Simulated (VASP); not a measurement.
Crystal: Al2Cu.

```
Al Cu
1.0
     4.10518    0.00000    0.00000
     0.00000    4.10518    0.00000
     0.00000    0.00000    2.89131
Al Cu
2 1
Direct
  0.50000 0.00000 0.50000
  0.00000 0.50000 0.50000
  0.00000 0.00000 0.00000
```

* Program: VASP 6.6.1
* Task: relaxation of cell and atoms
* Functional: LDA
* Potentials or basis: VASP PAW LDA potentials, release 64 (Al, Cu)
* Cutoff: 600 eV
* k mesh: 10 × 10 × 14
* Occupations: gaussian, width 0.1 eV
* Spin: no spin polarisation

At the start: pressure -4.8 GPa; volume 16.24 Å³/atom.

Task: Where does the relaxation end?

Result: Over 34 steps the energy falls by 13.4 meV/atom and the volume is 15.41 Å³/atom (-5.1 %); space group P4/mmm (No. 123, to 0.1 Å) before and after.

The path:
| step | energy change (eV) | largest force (eV/Å) | pressure (GPa) | volume (Å³) |
| --- | --- | --- | --- | --- |
| 1 | 0.0000 | 0.0000 | -4.78 | 48.73 |
| 2 | -0.0349 | 0.0000 | 2.18 | 45.38 |
| 3 | -0.0400 | 0.0000 | -0.05 | 46.23 |
| 4 | -0.0400 | 0.0000 | 0.25 | 46.18 |
| 5 | -0.0402 | 0.0000 | -0.15 | 46.33 |
| 6 | -0.0402 | 0.0000 | -0.28 | 46.31 |
| 7 | -0.0402 | 0.0000 | -0.24 | 46.28 |
| 8 | -0.0403 | 0.0000 | 0.03 | 46.27 |
| 9 | -0.0403 | 0.0000 | -0.20 | 46.26 |
| 10 | -0.0403 | 0.0000 | 0.05 | 46.25 |
| 11 | -0.0403 | 0.0000 | -0.09 | 46.26 |
| 12 | -0.0403 | 0.0000 | -0.05 | 46.26 |
| 13 | -0.0403 | 0.0000 | 0.19 | 46.26 |
| 14 | -0.0403 | 0.0000 | -0.12 | 46.26 |
| 15 | -0.0403 | 0.0000 | 0.10 | 46.20 |
| 16 | -0.0403 | 0.0000 | -0.09 | 46.24 |
| 17 | -0.0403 | 0.0000 | 0.21 | 46.22 |
| 18 | -0.0403 | 0.0000 | -0.13 | 46.23 |
| 19 | -0.0403 | 0.0000 | 0.11 | 46.23 |
| 20 | -0.0403 | 0.0000 | 0.04 | 46.23 |
| 21 | -0.0403 | 0.0000 | -0.20 | 46.23 |
| 22 | -0.0403 | 0.0000 | 0.17 | 46.23 |
| 23 | -0.0403 | 0.0000 | -0.05 | 46.23 |
| 24 | -0.0403 | 0.0000 | 0.17 | 46.22 |
| 25 | -0.0403 | 0.0000 | -0.09 | 46.23 |
| 26 | -0.0403 | 0.0000 | 0.08 | 46.23 |
| 27 | -0.0403 | 0.0000 | -0.18 | 46.23 |
| 28 | -0.0403 | 0.0000 | 0.16 | 46.23 |
| 29 | -0.0403 | 0.0000 | -0.03 | 46.23 |
| 30 | -0.0403 | 0.0000 | 0.03 | 46.23 |
| 31 | -0.0403 | 0.0000 | -0.14 | 46.24 |
| 32 | -0.0403 | 0.0000 | 0.14 | 46.23 |
| 33 | -0.0403 | 0.0000 | -0.07 | 46.23 |
| 34 | -0.0403 | 0.0000 | -0.01 | 46.23 |

Final structure:
```
Al Cu
1.0
     4.04586    0.00000    0.00000
     0.00000    4.04586    0.00000
     0.00000    0.00000    2.82427
Al Cu
2 1
Direct
  0.50000 0.00000 0.50000
  0.00000 0.50000 0.50000
  0.00000 0.00000 0.00000
```

Caveat: the highest band is partly filled, so the run has too few bands.

Time and hardware: the LDA cell relaxation behind this (3 atoms in its input) took 8.1 min (wall time) on one MPI rank of Intel Xeon 6975P-C (Granite Rapids). Launch command: `mpirun -np 1 vasp_std > vasp.out`. The host was shared with other jobs, which can slow a run.
